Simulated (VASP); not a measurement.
# CdGaAsS (an interface model) in VASP: single point with PBEsol

Aim: the single point of CdGaAsS (an interface model) with PBEsol.

Program: VASP 6.6.1. These are calculated values, not measurements. Logs are shortened: lines on timing, memory, paths and dates and some standing lists are left out, and cuts for length are marked.

## (1) The cell of the first run

The cell holds layers of an interface, 16 atoms: a = 4.122 Å, b = 6.717 Å, c = 13.984 Å, α = 90.00°, β = 90.00°, γ = 90.00°.

## (2) Single point, PBEsol

Contents of INCAR:

```
SYSTEM = CdGaAsS
PREC = Accurate ; ENCUT = 400
EDIFF = 1E-6 ; ISMEAR = 0
SIGMA = 0.03 ; LREAL = .False.
LASPH = .True. ; NELM = 120
ALGO = Normal ; ISIF = 2
LWAVE = .False. ; LCHARG = .False.
GGA = PS ; NBANDS = 86
GGA_COMPAT = .False.
```

Contents of KPOINTS:

```
regular mesh
0
Gamma
  6 4 2
  0 0 0
```

Contents of POSCAR:

```
CdGaAsS
1.0
    4.1220753079      0.0000000000      0.0000000000
    0.0000000000      6.7170863977      0.0000000000
    0.0000000000      0.0000000000     13.9842969217
Cd S Ga As
4 4 4 4
Direct
    0.5000000000     -0.0079627957     -0.0024692633
    1.0000000000      0.4736069919      0.0795189741
    1.0000000000     -0.0263930081      0.2609268876
    0.5000000000      0.4920372043      0.3429151250
    0.5000000000      0.6069384438     -0.0063289733
    1.0000000000      0.0988458084      0.0909621318
    1.0000000000      0.5988458084      0.2494837299
    0.5000000000      0.1069384438      0.3467748350
    0.5000000000      0.0089587034      0.5082257015
    1.0000000000      0.5214308801      0.5936248095
    1.0000000000      0.0214308801      0.7468210522
    0.5000000000      0.5089587034      0.8322201602
    0.5000000000      0.6420740634      0.5140756263
    1.0000000000      0.1481079047      0.5813238754
    1.0000000000      0.6481079047      0.7591219863
    0.5000000000      0.1420740634      0.8263702354
```

Potentials or basis: VASP PAW PBE potentials, release 64 (Cd, S, Ga_d, As).

Run with:

```bash
$ cat potpaw_PBE.64/Cd/POTCAR potpaw_PBE.64/S/POTCAR potpaw_PBE.64/Ga_d/POTCAR potpaw_PBE.64/As/POTCAR > POTCAR
$ mpirun -np 1 vasp_std > vasp.out
```

OUTCAR:

```text
SYSTEM = CdGaAsS
   PREC = Accurate
   ENCUT = 400
   EDIFF = 1E-6
   ISMEAR = 0
   LREAL = .False.
   LASPH = .True.
   NELM = 120
   ISIF = 2
   GGA = PS

 ion  position               nearest neighbor table
   1  0.500  0.992  0.998-   6 2.54   6 2.54   5 2.59  16 2.60
   2  0.000  0.474  0.080-   7 2.52   6 2.52   5 2.55   5 2.55
   3  0.000  0.974  0.261-   6 2.52   7 2.52   8 2.55   8 2.55
   4  0.500  0.492  0.343-   7 2.54   7 2.54   8 2.59  13 2.60
   5  0.500  0.607  0.994-  12 2.35   2 2.55   2 2.55   1 2.59
   6  0.000  0.099  0.091-   3 2.52   2 2.52   1 2.54   1 2.54
[... 8 lines left out ...]
  15  0.000  0.648  0.759-  10 2.47  12 2.48  12 2.48  11 2.51
  16  0.500  0.142  0.826-  12 2.47  11 2.48  11 2.48   1 2.60

  LATTYP: Found a simple orthorhombic cell.
 ALAT       =     4.1220753079
 B/A-ratio  =     1.6295399516
 C/A-ratio  =     3.3925379517

  Lattice vectors:

 A1 = (   4.1220753079,   0.0000000000,   0.0000000000)
 A2 = (   0.0000000000,   6.7170863977,   0.0000000000)
 A3 = (   0.0000000000,   0.0000000000,  13.9842969217)

Analysis of symmetry for initial positions (statically):
=====================================================================
 Subroutine PRICEL returns:
 Original cell was already a primitive cell.

 Routine SETGRP: Setting up the symmetry group for a
 simple orthorhombic supercell.

 Subroutine GETGRP returns: Found  4 space group operations
 (whereof  2 operations were pure point group operations)
 out of a pool of  8 trial point group operations.

The static configuration has the point symmetry C_1h.
 The point group associated with its full space group is C_2v.

Analysis of symmetry for dynamics (positions and initial velocities):
=====================================================================
 Subroutine PRICEL returns:
 Original cell was already a primitive cell.

 Routine SETGRP: Setting up the symmetry group for a
 simple orthorhombic supercell.

 Subroutine GETGRP returns: Found  4 space group operations
 (whereof  2 operations were pure point group operations)
 out of a pool of  8 trial point group operations.

The dynamic configuration has the point symmetry C_1h.
 The point group associated with its full space group is C_2v.

 Subroutine INISYM returns: Found  4 space group operations
 (whereof  2 operations are pure point group operations),
 and found     1 'primitive' translations

----------------------------------------------------------------------------------------

                                     Primitive cell

  volume of cell :     387.2019

  direct lattice vectors                    reciprocal lattice vectors
     4.122075308  0.000000000  0.000000000     0.242596247  0.000000000  0.000000000
     0.000000000  6.717086398  0.000000000     0.000000000  0.148874071  0.000000000
     0.000000000  0.000000000 13.984296922     0.000000000  0.000000000  0.071508779

  length of vectors
     4.122075308  6.717086398 13.984296922     0.242596247  0.148874071  0.071508779

  position of ions in fractional coordinates (direct lattice)
     0.500000000  0.992037204  0.997530737
     0.000000000  0.473606992  0.079518974
     0.000000000  0.973606992  0.260926888
     0.500000000  0.492037204  0.342915125
     0.500000000  0.606938444  0.993671027
     0.000000000  0.098845808  0.090962132
[... 8 lines left out ...]
     0.000000000  0.648107905  0.759121986
     0.500000000  0.142074063  0.826370235

  ion indices of the primitive-cell ions
   primitive index   ion index
                 1           1
                 2           2
                 3           3
                 4           4
                 5           5
                 6           6
[... 8 lines left out ...]
                15          15
                16          16

----------------------------------------------------------------------------------------

 KPOINTS: regular mesh

Automatic generation of k-mesh.
 Grid dimensions read from file:
 generate k-points for:    6    4    2

 Generating k-lattice:

  Cartesian coordinates                     Fractional coordinates (reciprocal lattice)
     0.040432708  0.000000000  0.000000000     0.166666667  0.000000000  0.000000000
     0.000000000  0.037218518  0.000000000     0.000000000  0.250000000  0.000000000
     0.000000000  0.000000000  0.035754390     0.000000000  0.000000000  0.500000000

  Length of vectors
     0.040432708  0.037218518  0.035754390

  Shift w.r.t. Gamma in fractional coordinates (k-lattice)
     0.000000000  0.000000000  0.000000000

 Subroutine IBZKPT returns following result:
 ===========================================

 Found     24 irreducible k-points:

 Following reciprocal coordinates:
            Coordinates               Weight
  0.000000  0.000000  0.000000      1.000000
  0.166667  0.000000  0.000000      2.000000
  0.333333  0.000000  0.000000      2.000000
  0.500000  0.000000  0.000000      1.000000
  0.000000  0.250000  0.000000      2.000000
  0.166667  0.250000  0.000000      4.000000
[... 16 lines left out ...]
  0.333333  0.500000  0.500000      2.000000
  0.500000  0.500000  0.500000      1.000000
   k-points           NKPTS =     24   k-points in BZ     NKDIM =     24   number of bands    NBANDS=     86
   number of dos      NEDOS =    301   number of ions     NIONS =     16
   total plane-waves  NPLWV = 129024
   dimension x,y,z NGX =    28 NGY =   48 NGZ =   96
   dimension x,y,z NGXF=    56 NGYF=   96 NGZF=  192
   ions per type =               4   4   4   4
   NGX,Y,Z   is equivalent  to a cutoff of  11.29, 11.88, 11.41 a.u.
   NGXF,Y,Z  is equivalent  to a cutoff of  22.59, 23.76, 22.83 a.u.
 SYSTEM =  CdGaAsS
   PREC   = accura    normal or accurate (medium, high low for compatibility)
   ISTART =      0    job   : 0-new  1-cont  2-samecut
   ICHARG =      2    charge: 1-file 2-atom 10-const
   ISPIN  =      1    spin polarized calculation?
   LNONCOLLINEAR =      F non collinear calculations
   LSORBIT =      F    spin-orbit coupling
   LASPH  =      T    aspherical Exc in radial PAW
   ENCUT  =  400.0 eV  29.40 Ry    5.42 a.u.   6.72 10.95 22.80*2*pi/ulx,y,z
   NELM   =    120;   NELMIN=  2; NELMDL= -5     # of ELM steps
   EDIFF  = 0.1E-05   stopping-criterion for ELM
   LREAL  =      F    real-space projection
   EDIFFG = 0.1E-04   stopping-criterion for IOM
   NSW    =      0    number of steps for IOM
   IBRION =     -1    ionic relax: 0-MD 1-quasi-New 2-CG
   NFREE  =      0    steps in history (QN), initial steepest desc. (CG)
   ISIF   =      2    stress and relaxation
   ISYM   =      2    0-nonsym 1-usesym 2-fastsym
   POTIM  = 0.5000    time-step for ionic-motion
   TEBEG  =    0.0;   TEEND  =   0.0 temperature during run
   PSTRESS=    0.0 pullay stress
   NELECT =     144.0000    total number of electrons
   NUPDOWN=      -1.0000    fix difference up-down
   EMIN   =  10.00;   EMAX   =-10.00  energy-range for DOS
   EFERMI =   0.00;   METHOD = LEGACY
   ISMEAR =     0;   SIGMA  =   0.03  broadening in eV -4-tet -1-fermi 0-gaus
   EFERMI_NEDOS =   21; number of points for ismear=-14 and -15
   IALGO  =     38    algorithm
   IMIX   =      4    mixing-type and parameters
     AMIX     =   0.40;   BMIX     =  1.00
     AMIX_MAG =   1.60;   BMIX_MAG =  1.00
  volume/ion in A,a.u.               =      24.20       163.31
  Fermi-wavevector in a.u.,A,eV,Ry     =   1.177289  2.224754 18.857809  1.386010
  Thomas-Fermi vector in A             =   2.313638
   LORBIT       =      0    0 simple, 1 ext, 2 COOP (PROOUT), +10 PAW based schemes
   GGA     = PS    functional components
   LHFCALC =     F    Hartree Fock is set to
   AEXX    =    0.0000 exact exchange contribution
   IVDW    =     0    specifies the selected vdW correction
   LEPSILON=     F    determine dielectric tensor
   LRPA    =     F    only Hartree local field effects (RPA)
 non-spin polarized calculation
 Gauss-broadening in eV      SIGMA  =   0.03
  energy-cutoff  :      400.00
  volume of cell :      387.20
 maximum number of plane-waves:      7082
 NGX is ok and might be reduce to    28
   NGX = 13   NGY = 21   NGZ = 45

 number of electron     143.9999953 magnetization

 Free energy of the ion-electron system (eV)
  ---------------------------------------------------
  ext. energy  EPLUGINS =         0.00000000
  ---------------------------------------------------
  free energy    TOTEN  =       -63.32577483 eV

  energy without entropy =      -63.32577483  energy(sigma->0) =      -63.32577483

 E-fermi :   2.6748     XC(G=0):  -9.4786

 val. band max:        2.5476364913   @ k =   0.0000   0.0000   0.0000
 cond. band min:       2.9464784737   @ k =   0.0000   0.0000   0.0000
 fundamental gap:      0.3988419823
 Fermi energy:         2.6748046404

 k-point     1 :       0.0000    0.0000    0.0000
  band No.  band energies     occupation
      1     -12.1456      2.00000
      2     -12.1451      2.00000
      3     -12.0578      2.00000
      4     -12.0548      2.00000
      5     -12.0127      2.00000
      6     -12.0123      2.00000
[... 76 lines left out ...]
     83       6.8341      0.00000
     84       6.9258      0.00000

 k-point     2 :       0.1667    0.0000    0.0000
  band No.  band energies     occupation
      1     -12.1412      2.00000
      2     -12.1407      2.00000
      3     -12.0590      2.00000
      4     -12.0578      2.00000
      5     -12.0193      2.00000
      6     -12.0190      2.00000
[... 1903 lines left out ...]
     83       6.9108      0.00000
     84       6.9108      0.00000

 k-point    24 :       0.5000    0.5000    0.5000
  band No.  band energies     occupation
      1     -12.1273      2.00000
      2     -12.1273      2.00000
      3     -12.0749      2.00000
      4     -12.0749      2.00000
      5     -12.0254      2.00000
      6     -12.0254      2.00000
[... 76 lines left out ...]
     83       6.5185      0.00000
     84       6.5185      0.00000
 [bands above 84 left out]

------------------------ aborting loop because EDIFF is reached ----------------------------------------

  FORCE on cell =-STRESS in cart. coord.  units (eV):
  Direction    XX          YY          ZZ          XY          YZ          ZX
  --------------------------------------------------------------------------------------
  -------------------------------------------------------------------------------------
  Total       -5.6784426     -4.8754772     -1.2758904      0.0000000      0.0000000      0.0000000
  in kB      -23.4964542    -20.1739165     -5.2794231      0.0000000      0.0000000      0.0000000
  external PRESSURE =     -16.3165979 kB  Pullay stress =       0.0000000 kB

 VOLUME and BASIS-vectors are now :
 -----------------------------------------------------------------------------
  energy-cutoff  :      400.00
  volume of cell :      387.20
      direct lattice vectors                 reciprocal lattice vectors
     4.122075308  0.000000000  0.000000000     0.242596247  0.000000000  0.000000000
     0.000000000  6.717086398  0.000000000     0.000000000  0.148874071  0.000000000
     0.000000000  0.000000000 13.984296922     0.000000000  0.000000000  0.071508779

 POSITION                                       TOTAL-FORCE (eV/Angst)
 -----------------------------------------------------------------------------------
      2.06104      6.66360     13.94977         0.000000      0.000881     -0.013594
      0.00000      3.18126      1.11202         0.000000     -0.001753     -0.000767
      0.00000      6.53980      3.64888         0.000000     -0.001753      0.000767
      2.06104      3.30506      4.79543         0.000000      0.000881      0.013594
      2.06104      4.07686     13.89579         0.000000     -0.007718     -0.037021
      0.00000      0.66396      1.27204         0.000000     -0.001448      0.006656
[... 8 lines left out ...]
      0.00000      4.35340     10.61579         0.000000      0.002873      0.002920
      2.06104      0.95432     11.55621         0.000000      0.004506     -0.017836
 -----------------------------------------------------------------------------------
    total drift:                               -0.000000     -0.003755     -0.000323

  FREE ENERGIE OF THE ION-ELECTRON SYSTEM (eV)
  ---------------------------------------------------
  free  energy   TOTEN  =       -63.3257748300 eV

  energy  without entropy=      -63.3257748300  energy(sigma->0) =      -63.32577483
```

Run time: 24 min. Hardware: 1 thread of Intel Xeon 8259CL, shared host; peak memory 0.64 GiB.

What came out:

```yaml
Free_energy: -63.3258 eV
Pressure: -1.6 GPa
Largest_force: 0.038 eV/Å
Band_gap_on_the_k_mesh: 0.40 eV
```

Forces in eV/Å, atoms in the order of the input:
```
Cd   0.000  0.001 -0.014
Cd   0.000 -0.002 -0.001
Cd   0.000 -0.002  0.001
Cd   0.000  0.001  0.014
S    0.000 -0.008 -0.037
S    0.000 -0.001  0.007
S    0.000 -0.001 -0.007
S    0.000 -0.008  0.037
Ga   0.000  0.003 -0.010
Ga   0.000  0.000 -0.001
Ga   0.000  0.000  0.001
Ga   0.000  0.003  0.010
As   0.000  0.005  0.018
As   0.000  0.003 -0.003
As   0.000  0.003  0.003
As   0.000  0.005 -0.018
```

Levels at points of the mesh, in eV from the valence-band top:
| k point | band 69 | band 70 | band 71 | band 72 | band 73 | band 74 | band 75 | band 76 |
| --- | --- | --- | --- | --- | --- | --- | --- | --- |
| (0.00, 0.00, 0.00) | -0.68 | -0.24 | -0.07 | 0.00 | 0.40 | 1.29 | 1.54 | 1.94 |
| (0.50, 0.00, 0.00) | -1.87 | -1.51 | -1.02 | -1.01 | 2.35 | 2.40 | 2.67 | 2.71 |
| (0.00, 0.50, 0.00) | -0.69 | -0.69 | -0.51 | -0.51 | 1.60 | 1.60 | 1.78 | 1.78 |
| (0.50, 0.50, 0.00) | -1.64 | -1.64 | -1.25 | -1.25 | 1.82 | 1.82 | 1.90 | 1.90 |
| (0.00, 0.00, 0.50) | -0.71 | -0.61 | -0.08 | -0.03 | 1.23 | 1.55 | 1.58 | 1.68 |
| (0.50, 0.00, 0.50) | -1.83 | -1.43 | -1.25 | -1.22 | 2.84 | 2.89 | 3.05 | 3.11 |
| (0.00, 0.50, 0.50) | -0.87 | -0.87 | -0.76 | -0.76 | 1.62 | 1.62 | 2.12 | 2.12 |
| (0.50, 0.50, 0.50) | -1.62 | -1.62 | -1.31 | -1.30 | 1.96 | 1.96 | 2.07 | 2.07 |

Caveat: semilocal functionals underestimate gaps, and a narrow one can read as zero; the PAW data sets were made with another functional, which shifts forces and pressure a little.
